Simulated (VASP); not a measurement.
# SnO2 in VASP: notebook

SnO2 is run at these levels: PBE; tasks: single point, relaxation of shape and atoms at fixed volume.

Program: VASP 6.6.1. These are calculated values, not measurements. Logs are shortened: lines on timing, memory, paths and dates and some standing lists are left out, and cuts for length are marked.

## Step 1: The cell of the first run

The typed cell holds 48 atoms: a = 9.410 Å, b = 9.410 Å, c = 9.410 Å, α = 93.02°, β = 118.26°, γ = 118.29°.

## Step 2: Single point, PBE

File INCAR:

```
SYSTEM = SnO2
PREC = Accurate
ENCUT = 520
EDIFF = 1E-6
ISMEAR = 0
SIGMA = 0.01
LREAL = Auto
LASPH = .TRUE.
NELM = 60
ALGO = Normal
ISIF = 2
LWAVE = .FALSE.
LCHARG = .TRUE.
GGA = PE
LELF = .TRUE.
LVHAR = .TRUE.
NBANDS = 238
LUSENCCL = .FALSE.
```

File KPOINTS:

```
Automatic mesh
0
Gamma
  2 2 2
  0.5 0.5 0.5
```

File POSCAR:

```
SnO2
1.0
    4.8265176369      4.8283676022      6.4763333159
    4.8265176369     -4.8283676022     -6.4763333159
   -4.8265176369      4.8283676022     -6.4763333159
Sn O
16 32
Direct
    0.5000000000      0.8750000000      0.8750000000
    0.5000000000      0.6250000000      0.6250000000
    0.5000000000      0.3750000000      0.3750000000
    0.5000000000      0.1250000000      0.1250000000
    0.0000000000      0.3750000000      0.8750000000
    0.0000000000      0.1250000000      0.6250000000
    0.0000000000      0.8750000000      0.3750000000
    0.0000000000      0.6250000000      0.1250000000
    0.0000000000      0.2500000000      0.2500000000
    0.0000000000      0.0000000000      0.0000000000
    0.0000000000      0.7500000000      0.7500000000
    0.0000000000      0.5000000000      0.5000000000
    0.5000000000      0.7500000000      0.2500000000
    0.5000000000      0.5000000000      0.0000000000
    0.5000000000      0.2500000000      0.7500000000
    0.5000000000      0.0000000000      0.5000000000
    0.3065789386      0.9032481238      0.9033308148
    0.3065789386      0.6532481238      0.6533308148
    0.3065789386      0.4032481238      0.4033308148
    0.3065789386      0.1532481238      0.1533308148
    0.8065789386      0.4032481238      0.9033308148
    0.8065789386      0.1532481238      0.6533308148
    0.8065789386      0.9032481238      0.4033308148
    0.8065789386      0.6532481238      0.1533308148
    0.4999173089      0.0282481238      0.7216691852
    0.4999173089      0.7782481238      0.4716691852
    0.4999173089      0.5282481238      0.2216691852
    0.4999173089      0.2782481238      0.9716691852
    0.9999173089      0.5282481238      0.7216691852
    0.9999173089      0.2782481238      0.4716691852
    0.9999173089      0.0282481238      0.2216691852
    0.9999173089      0.7782481238      0.9716691852
    0.5000826911      0.7217518762      0.0283308148
    0.5000826911      0.4717518762      0.7783308148
    0.5000826911      0.2217518762      0.5283308148
    0.5000826911      0.9717518762      0.2783308148
    0.0000826911      0.2217518762      0.0283308148
    0.0000826911      0.9717518762      0.7783308148
    0.0000826911      0.7217518762      0.5283308148
    0.0000826911      0.4717518762      0.2783308148
    0.6934210614      0.0967518762      0.0966691852
    0.6934210614      0.8467518762      0.8466691852
    0.6934210614      0.5967518762      0.5966691852
    0.6934210614      0.3467518762      0.3466691852
    0.1934210614      0.5967518762      0.0966691852
    0.1934210614      0.3467518762      0.8466691852
    0.1934210614      0.0967518762      0.5966691852
    0.1934210614      0.8467518762      0.3466691852
```

Potentials or basis: VASP PAW PBE potentials, release 64 (Sn_d, O).

Launch:

```
cat potpaw_PBE.64/Sn_d/POTCAR potpaw_PBE.64/O/POTCAR > POTCAR
mpirun -np 1 vasp_std > vasp.out
```

OUTCAR:

```text
SYSTEM = SnO2
   PREC = Accurate
   ENCUT = 520
   EDIFF = 1E-6
   ISMEAR = 0
   LREAL = Auto
   LASPH = .TRUE.
   NELM = 60
   ISIF = 2
   GGA = PE

 ion  position               nearest neighbor table
   1  0.500  0.875  0.875-  18 2.09  41 2.09  17 2.09  42 2.09  25 2.09  33 2.09   2 3.24   4 3.24

   2  0.500  0.625  0.625-  19 2.09  42 2.09  18 2.09  43 2.09  26 2.09  34 2.09   1 3.24   3 3.24

   3  0.500  0.375  0.375-  20 2.09  43 2.09  19 2.09  44 2.09  27 2.09  35 2.09   2 3.24   4 3.24
[... 57 lines left out ...]
  47  0.193  0.097  0.597-   7 2.09   6 2.09  15 2.09
  48  0.193  0.847  0.347-   8 2.09   7 2.09  16 2.09

  LATTYP: Found a body centered orthorhombic cell.
 ALAT       =     9.6530352738
 B/A-ratio  =     1.0003832919
 C/A-ratio  =     1.3418231949

  Lattice vectors:

 A1 = (  -4.8265176369,   4.8283676022,   6.4763333159)
 A2 = (   4.8265176369,  -4.8283676022,   6.4763333159)
 A3 = (   4.8265176369,   4.8283676022,  -6.4763333159)

Analysis of symmetry for initial positions (statically):
=====================================================================
 Subroutine PRICEL returns following result:

  LATTYP: Found a simple orthorhombic cell.
 ALAT       =     3.2381666579
 B/A-ratio  =     1.4905093365
 C/A-ratio  =     1.4910806367

  Lattice vectors:

 A1 = (   0.0000000000,   0.0000000000,  -3.2381666579)
 A2 = (  -4.8265176369,   0.0000000000,   0.0000000000)
 A3 = (   0.0000000000,   4.8283676022,   0.0000000000)

   8 primitive cells build up your supercell.

 Routine SETGRP: Setting up the symmetry group for a
 body centered orthorhombic supercell.

 Subroutine GETGRP returns: Found  8 space group operations
 (whereof  4 operations were pure point group operations)
 out of a pool of  8 trial point group operations.

The static configuration has the point symmetry C_2h.
 The point group associated with its full space group is D_2h.

Analysis of symmetry for dynamics (positions and initial velocities):
=====================================================================
 Subroutine PRICEL returns following result:

  LATTYP: Found a simple orthorhombic cell.
 ALAT       =     3.2381666579
 B/A-ratio  =     1.4905093365
 C/A-ratio  =     1.4910806367

  Lattice vectors:

 A1 = (   0.0000000000,   0.0000000000,  -3.2381666579)
 A2 = (  -4.8265176369,   0.0000000000,   0.0000000000)
 A3 = (   0.0000000000,   4.8283676022,   0.0000000000)

   8 primitive cells build up your supercell.

 Routine SETGRP: Setting up the symmetry group for a
 body centered orthorhombic supercell.

 Subroutine GETGRP returns: Found  8 space group operations
 (whereof  4 operations were pure point group operations)
 out of a pool of  8 trial point group operations.

The dynamic configuration has the point symmetry C_2h.
 The point group associated with its full space group is D_2h.

 Subroutine INISYM returns: Found  8 space group operations
 (whereof  4 operations are pure point group operations),
 and found     8 'primitive' translations

----------------------------------------------------------------------------------------

                                     Primitive cell

  volume of cell :      75.4629

  direct lattice vectors                    reciprocal lattice vectors
     0.000000000  0.000000000 -3.238166658     0.000000000  0.000000000 -0.308816718
    -4.826517637  0.000000000  0.000000000    -0.207188718  0.000000000  0.000000000
     0.000000000  4.828367602  0.000000000     0.000000000  0.207109334  0.000000000

  length of vectors
     3.238166658  4.826517637  4.828367602     0.308816718  0.207188718  0.207109334

  position of ions in fractional coordinates (direct lattice)
     0.500000000  0.500000000  0.500000000
     1.000000000 -0.000000000  0.000000000
     0.000000000  0.693503752  0.306661630
     0.500000000  0.193503752  0.193338370
     0.500000000  0.806496248  0.806661630
     1.000000000  0.306496248  0.693338370

  ion indices of the primitive-cell ions
   primitive index   ion index
                 1           1
                 2          13
                 3          17
                 4          25
                 5          33
                 6          42

----------------------------------------------------------------------------------------

 KPOINTS: Automatic mesh

Automatic generation of k-mesh.
 Grid dimensions read from file:
 generate k-points for:    2    2    2

 Generating k-lattice:

  Cartesian coordinates                     Fractional coordinates (reciprocal lattice)
     0.051797179  0.051777334  0.000000000     0.500000000  0.000000000  0.000000000
     0.051797179  0.000000000 -0.038602090     0.000000000  0.500000000 -0.000000000
     0.000000000  0.051777334 -0.038602090     0.000000000 -0.000000000  0.500000000

  Length of vectors
     0.073238242  0.064599297  0.064583385

  Shift w.r.t. Gamma in fractional coordinates (k-lattice)
     0.500000000  0.500000000  0.500000000

 Subroutine IBZKPT returns following result:
 ===========================================

 Found      4 irreducible k-points:

 Following reciprocal coordinates:
            Coordinates               Weight
  0.250000  0.250000  0.250000      2.000000
 -0.250000  0.250000  0.250000      2.000000
  0.250000 -0.250000  0.250000      2.000000
 -0.250000 -0.250000  0.250000      2.000000
   k-points           NKPTS =      4   k-points in BZ     NKDIM =      4   number of bands    NBANDS=    238
   number of dos      NEDOS =    301   number of ions     NIONS =     48
   total plane-waves  NPLWV = 343000
   dimension x,y,z NGX =    70 NGY =   70 NGZ =   70
   dimension x,y,z NGXF=   140 NGYF=  140 NGZF=  140
   ions per type =              16  32
   NGX,Y,Z   is equivalent  to a cutoff of  12.37, 12.37, 12.37 a.u.
   NGXF,Y,Z  is equivalent  to a cutoff of  24.73, 24.73, 24.73 a.u.
 SYSTEM =  SnO2
   PREC   = accura    normal or accurate (medium, high low for compatibility)
   ISTART =      0    job   : 0-new  1-cont  2-samecut
   ICHARG =      2    charge: 1-file 2-atom 10-const
   ISPIN  =      1    spin polarized calculation?
   LNONCOLLINEAR =      F non collinear calculations
   LSORBIT =      F    spin-orbit coupling
   LASPH  =      T    aspherical Exc in radial PAW
   ENCUT  =  520.0 eV  38.22 Ry    6.18 a.u.  17.50 17.50 17.50*2*pi/ulx,y,z
   NELM   =     60;   NELMIN=  2; NELMDL= -5     # of ELM steps
   EDIFF  = 0.1E-05   stopping-criterion for ELM
   LREAL  =      T    real-space projection
   EDIFFG = 0.1E-04   stopping-criterion for IOM
   NSW    =      0    number of steps for IOM
   IBRION =     -1    ionic relax: 0-MD 1-quasi-New 2-CG
   NFREE  =      0    steps in history (QN), initial steepest desc. (CG)
   ISIF   =      2    stress and relaxation
   ISYM   =      2    0-nonsym 1-usesym 2-fastsym
   POTIM  = 0.5000    time-step for ionic-motion
   TEBEG  =    0.0;   TEEND  =   0.0 temperature during run
   PSTRESS=    0.0 pullay stress
   NELECT =     416.0000    total number of electrons
   NUPDOWN=      -1.0000    fix difference up-down
   EMIN   =  10.00;   EMAX   =-10.00  energy-range for DOS
   EFERMI =   0.00;   METHOD = LEGACY
   ISMEAR =     0;   SIGMA  =   0.01  broadening in eV -4-tet -1-fermi 0-gaus
   EFERMI_NEDOS =   21; number of points for ismear=-14 and -15
   IALGO  =     38    algorithm
   IMIX   =      4    mixing-type and parameters
     AMIX     =   0.40;   BMIX     =  1.00
     AMIX_MAG =   1.60;   BMIX_MAG =  1.00
  volume/ion in A,a.u.               =      12.58        84.87
  Fermi-wavevector in a.u.,A,eV,Ry     =   1.445988  2.732522 28.448182  2.090882
  Thomas-Fermi vector in A             =   2.564108
   LORBIT       =      0    0 simple, 1 ext, 2 COOP (PROOUT), +10 PAW based schemes
   GGA     = PE    functional components
   LHFCALC =     F    Hartree Fock is set to
   AEXX    =    0.0000 exact exchange contribution
   IVDW    =     0    specifies the selected vdW correction
   LEPSILON=     F    determine dielectric tensor
   LRPA    =     F    only Hartree local field effects (RPA)
 non-spin polarized calculation
 Gauss-broadening in eV      SIGMA  =   0.01
  energy-cutoff  :      520.00
  volume of cell :      603.70
 maximum number of plane-waves:     16296
 NGX is ok and might be reduce to    70

 number of electron     415.9999981 magnetization

 Free energy of the ion-electron system (eV)
  ---------------------------------------------------
  ext. energy  EPLUGINS =         0.00000000
  ---------------------------------------------------
  free energy    TOTEN  =      -298.54732150 eV

  energy without entropy =     -298.54732150  energy(sigma->0) =     -298.54732150

 E-fermi :   5.5124     XC(G=0): -10.9759

 val. band max:        5.4124670244   @ k =  -0.2500   0.2500   0.2500
 cond. band min:       7.2127929893   @ k =  -0.2500   0.2500   0.2500
 fundamental gap:      1.8003259649
 Fermi energy:         5.5123634999

 k-point     1 :       0.2500    0.2500    0.2500
  band No.  band energies     occupation
      1     -15.3771      2.00000
      2     -15.3771      2.00000
      3     -15.3770      2.00000
      4     -15.3770      2.00000
      5     -15.3194      2.00000
      6     -15.3194      2.00000
[... 212 lines left out ...]
    219      10.7204      0.00000
    220      10.7204      0.00000

 k-point     2 :      -0.2500    0.2500    0.2500
  band No.  band energies     occupation
      1     -15.4391      2.00000
      2     -15.3757      2.00000
      3     -15.3756      2.00000
      4     -15.3756      2.00000
      5     -15.3756      2.00000
      6     -15.2171      2.00000
[... 212 lines left out ...]
    219      11.1293      0.00000
    220      11.1293      0.00000

 k-point     3 :       0.2500   -0.2500    0.2500
  band No.  band energies     occupation
      1     -15.4209      2.00000
      2     -15.3837      2.00000
      3     -15.3837      2.00000
      4     -15.3793      2.00000
      5     -15.3792      2.00000
      6     -15.2713      2.00000
[... 212 lines left out ...]
    219      10.4655      0.00000
    220      10.7145      0.00000

 k-point     4 :      -0.2500   -0.2500    0.2500
  band No.  band energies     occupation
      1     -15.4209      2.00000
      2     -15.3837      2.00000
      3     -15.3836      2.00000
      4     -15.3793      2.00000
      5     -15.3792      2.00000
      6     -15.2713      2.00000
[... 212 lines left out ...]
    219      10.4650      0.00000
    220      10.7138      0.00000
 [bands above 220 left out]

------------------------ aborting loop because EDIFF is reached ----------------------------------------

  FORCE on cell =-STRESS in cart. coord.  units (eV):
  Direction    XX          YY          ZZ          XY          YZ          ZX
  --------------------------------------------------------------------------------------
  -------------------------------------------------------------------------------------
  Total        1.9489675      1.8208888      2.9675570     -0.0000000      0.0000000      0.0000000
  in kB        5.1723961      4.8324858      7.8756471     -0.0000000      0.0000000      0.0000000
  external PRESSURE =       5.9601763 kB  Pullay stress =       0.0000000 kB

 VOLUME and BASIS-vectors are now :
 -----------------------------------------------------------------------------
  energy-cutoff  :      520.00
  volume of cell :      603.70
      direct lattice vectors                 reciprocal lattice vectors
     4.826517637  4.828367602  6.476333316     0.103594359  0.103554667  0.000000000
     4.826517637 -4.828367602 -6.476333316     0.103594359  0.000000000 -0.077204180
    -4.826517637  4.828367602 -6.476333316     0.000000000  0.103554667 -0.077204180

 POSITION                                       TOTAL-FORCE (eV/Angst)
 -----------------------------------------------------------------------------------
      2.41326      2.41418     -8.09542         0.000000      0.000000      0.000000
      2.41326      2.41418     -4.85725         0.000000      0.000000     -0.000000
      2.41326      2.41418     -1.61908         0.000000      0.000000     -0.000000
      2.41326      2.41418      1.61908         0.000000      0.000000      0.000000
     -2.41326      2.41418     -8.09542         0.000000      0.000000     -0.000000
     -2.41326      2.41418     -4.85725         0.000000      0.000000     -0.000000
[... 40 lines left out ...]
     -1.47931      3.34769     -3.23817         0.011897      0.011734      0.000000
      3.34721     -1.48068     -6.47633         0.011897      0.011734      0.000000
 -----------------------------------------------------------------------------------
    total drift:                                0.000000      0.000000     -0.000000

  FREE ENERGIE OF THE ION-ELECTRON SYSTEM (eV)
  ---------------------------------------------------
  free  energy   TOTEN  =      -298.5473215021 eV

  energy  without entropy=     -298.5473215021  energy(sigma->0) =     -298.54732150
```

Wall time 3.4 min (1 × NVIDIA H100 80GB with 1 thread of AMD EPYC 7R13 (Zen 3), shared host); peak memory 1.8 GiB.

Results:

```yaml
Free_energy: -298.5473 eV
Pressure: 0.6 GPa
Largest_force: 0.017 eV/Å
Band_gap_on_the_k_mesh: 1.80 eV
```

Forces on the atoms (eV/Å):
```
Sn   0.000  0.000  0.000
Sn   0.000  0.000  0.000
Sn   0.000  0.000  0.000
Sn   0.000  0.000  0.000
Sn   0.000  0.000  0.000
Sn   0.000  0.000  0.000
Sn   0.000  0.000  0.000
Sn   0.000  0.000  0.000
Sn   0.000  0.000  0.000
Sn   0.000  0.000  0.000
Sn   0.000  0.000  0.000
Sn   0.000  0.000  0.000
Sn   0.000  0.000  0.000
Sn   0.000  0.000  0.000
Sn   0.000  0.000  0.000
Sn   0.000  0.000  0.000
O   -0.012 -0.012  0.000
O   -0.012 -0.012  0.000
O   -0.012 -0.012  0.000
O   -0.012 -0.012  0.000
O   -0.012 -0.012  0.000
O   -0.012 -0.012  0.000
O   -0.012 -0.012  0.000
O   -0.012 -0.012  0.000
O   -0.012  0.012  0.000
O   -0.012  0.012  0.000
O   -0.012  0.012  0.000
O   -0.012  0.012  0.000
O   -0.012  0.012  0.000
O   -0.012  0.012  0.000
O   -0.012  0.012  0.000
O   -0.012  0.012  0.000
O    0.012 -0.012  0.000
O    0.012 -0.012  0.000
O    0.012 -0.012  0.000
O    0.012 -0.012  0.000
O    0.012 -0.012  0.000
O    0.012 -0.012  0.000
O    0.012 -0.012  0.000
O    0.012 -0.012  0.000
O    0.012  0.012  0.000
O    0.012  0.012  0.000
O    0.012  0.012  0.000
O    0.012  0.012  0.000
O    0.012  0.012  0.000
O    0.012  0.012  0.000
O    0.012  0.012  0.000
O    0.012  0.012  0.000
```

Caveat: spin-orbit coupling is left out, which moves the levels of the heavy elements; a shifted mesh leaves out Γ, where band edges can lie. A k mesh can miss the band edges.

(Continued in part 2 of 2.)
